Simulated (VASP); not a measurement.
Crystal: KMgF3.

```
K Mg F
1.0
     3.99127    0.00000    0.00000
     0.00000    3.99127    0.00000
     0.00000    0.00000    3.99127
K Mg F
1 1 3
Direct
  0.00000 0.00000 0.00000
  0.50000 0.50000 0.50000
  0.50000 0.50000 0.00000
  0.00000 0.50000 0.50000
  0.50000 0.00000 0.50000
```

Base run:

| Quantity | Value |
| --- | --- |
| Program | VASP 6.6.1 |
| Functional | r2SCAN |
| Potentials or basis | VASP PAW PBE potentials, release 64 (K_sv, Mg, F) |
| Cutoff | 660 eV |
| k mesh | 6 × 6 × 6 |
| Occupations | fermi-dirac, width 0.05 eV |
| Spin | no spin polarisation |

Its results: band gap on the k mesh 8.22 eV (least direct gap 8.54 eV); pressure -1.4 GPa.

The run is repeated on the same cell with these changes: functional from r2SCAN to PBEsol; cutoff from 660 eV to 600 eV. What comes out?

Band gap on the k mesh 7.09 eV (least direct gap 7.42 eV); pressure -0.5 GPa.

Caveats: the PAW data sets were made with another functional, which shifts forces and pressure a little.

A k mesh can miss the band edges.

Wall times with 5 atoms in the input: PBEsol single point, 41 s; r2SCAN single point, 4.3 min. They ran on one MPI rank of Intel Xeon 8259CL. Launch command: `mpirun -np 1 vasp_std > vasp.out`. Each time covers all that its run computed. The hosts were shared, so the times are rough.
